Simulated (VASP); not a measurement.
Runs of VASP 6.6.1 on TePb. It takes space group Fm-3m (No. 225, cubic). The conventional cell has a = 6.536 Å, b = 6.536 Å, c = 6.536 Å, α = 90.00°, β = 90.00°, γ = 90.00°. Within 4.3 Å of Te (site symmetry m-3m) lie 6 Pb at 3.27 Å. Within 4.3 Å of Pb (site symmetry m-3m) lie 6 Te at 3.27 Å. 

```tsv
level	smearing	share of exact exchange	screening parameter	gap on the mesh (eV)	pressure (GPa)
HSE06	methfessel-paxton 0.2 eV	0.25	0.2079 1/Å	1.17	-0.5
PBE-based screened hybrid with 40 % exact exchange	gaussian 0.01 eV	0.4	0.3 1/Å	1.21	-1.0
PBE-based screened hybrid with 5 % exact exchange	gaussian 0.01 eV	0.05	0.2078 1/Å	(a)	0.3
PBE-based global hybrid with 15 % exact exchange	gaussian 0.01 eV	0.15	-	1.40	(b)
```

Alike in all rows: task single point; potentials or basis VASP PAW PBE potentials, release 64 (Te, Pb_d); no spin polarisation; cell as given; k mesh 4 × 4 × 4; cutoff (eV) 520.

Question: Fill in the values left out.

Answer: (a) 0.87; (b) -0.1.

Caveats: the PAW data sets were made with another functional, which shifts forces and pressure a little; spin-orbit coupling is left out, which moves the levels of the heavy elements.

A k mesh can miss the band edges, and the runs leave out spin-orbit coupling on Pb, Te.

Run times: 4 timed runs behind this (inputs of 2 atoms) took 6 to 16 min of wall time each, on one MPI rank of AMD EPYC 7R13 (Zen 3). Among them: HSE06 single point, 12 min. Launch command: `mpirun -np 1 vasp_std > vasp.out`. The hosts were shared, so the times are rough.
